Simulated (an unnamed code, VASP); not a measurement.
Co3As: VASP beside the unnamed code

File INCAR:

```
SYSTEM = Co3As
ALGO     = Normal         ! electronic algorithm
EDIFF    = 1E-6           ! SCF threshold, eV
EDIFFG   = -0.04          ! ionic threshold
ENCUT    = 600            ! plane-wave cutoff, eV
GGA      = PE             ! functional
IBRION   = 2              ! ionic algorithm
ISIF     = 3              ! what is computed and relaxed
ISMEAR   = 0              ! smearing method
ISPIN    = 2              ! spin polarisation
LASPH    = .True.         ! aspherical terms in the spheres
LCHARG   = .False.        ! write CHGCAR
LMAXMIX  = 4              ! l up to which the mixer works
LORBIT   = 11             ! projections on sites
LREAL    = .False.        ! projectors in reciprocal space
LWAVE    = .False.        ! write WAVECAR
MAGMOM   = 1.93 1.72 1.72 0 ! initial moments
NELM     = 150            ! most SCF steps
NSW      = 90             ! ionic steps
PREC     = Accurate       ! precision mode
SIGMA    = 0.1            ! smearing width, eV
```

KPOINTS

```
k-points
0
Gamma
  6 6 6
  0 0 0
```

The input POSCAR:

```
Co3As
1.0
    0.0000000000      3.0747705887      3.0747705887
    3.0747705887      0.0000000000      3.0747705887
    3.0747705887      3.0747705887      0.0000000000
Co As
3 1
Direct
    0.5000000000      0.5000000000      0.5000000000
    0.2500000000      0.2500000000      0.2500000000
    0.7500000000      0.7500000000      0.7500000000
    0.0000000000      0.0000000000      0.0000000000
```

Input for the unnamed code:

```yaml
crystal:
  lattice:
    - [0.0, 3.0747705887, 3.0747705887]
    - [3.0747705887, 0.0, 3.0747705887]
    - [3.0747705887, 3.0747705887, 0.0]
  atoms:
    - { symbol: Co, position: [0.5, 0.5, 0.5], spin: 1.93 }
    - { symbol: Co, position: [0.25, 0.25, 0.25], spin: 1.72 }
    - { symbol: Co, position: [0.75, 0.75, 0.75], spin: 1.72 }
    - { symbol: As, position: [0.0, 0.0, 0.0] }
basis:
  ecutwfc: 420
kpoints:
  mp_grid: { grid: [6, 6, 6] }
hamiltonian:
  xc: pbe
scf:
  occupations: { method: gaussian, width: 0.1 }
  lower_state_search: "off"
output:
  forces: true
  stress: true
  eigenvalues: true
  populations: true
magnetization:
  spin_polarized: true
relax:
  adjacent_minimum: "off"
  f_tol: 0.04
  max_steps: 70
  cell: { stress_tol: 0.4 }
```

Alike in both runs: task relaxation of cell and atoms; functional PBE; k mesh 6 × 6 × 6; occupations gaussian, width 0.1 eV; collinear spin.

|  | VASP | unnamed code |
| --- | --- | --- |
| version | VASP 6.6.1 | unnamed code |
| potentials or method | VASP PAW PBE potentials, release 64 (Co, As), cutoff 600 eV | scalar-relativistic, plane waves, PAW |
| valence electrons in the cell | 32 | 66 |

```csv
,VASP,unnamed code,unnamed code less VASP
"gap on the k mesh at the Fermi level, each at its own relaxed structure (eV)",none,none,-
net moment per atom (μB),1.08,1.10,+0.023
size of the moment on the site where the two differ most (μB),1.52,1.57,+0.049
relaxed volume (Å³/atom),11.77,11.81,+0.035
relaxed cell length with the largest relative difference (Å),4.053,4.057,+0.0040
```

Site moments also hang on the region over which each program counts them. A gap of «none» marks a metal or a gap that the smearing closes. VASP's potentials hold 32 valence electrons a cell and the unnamed code's 66, so a difference there can come from the potentials and not from the codes.

Noted on VASP's run: the volume moved by over 15 %.

How long it took:

- unnamed code: 92 s of wall time on 1 thread (processor not recorded), started by `dft run input.yaml --threads 1 --pin off --max-ram 2560MiB --backend cpu --events-out ev --progress --plain --runs-dir out`.

Each time is that of a single run on a host shared with other jobs, which can slow it. The unnamed code's time covers its whole relaxation, of 5 steps. The unnamed code was a development build.
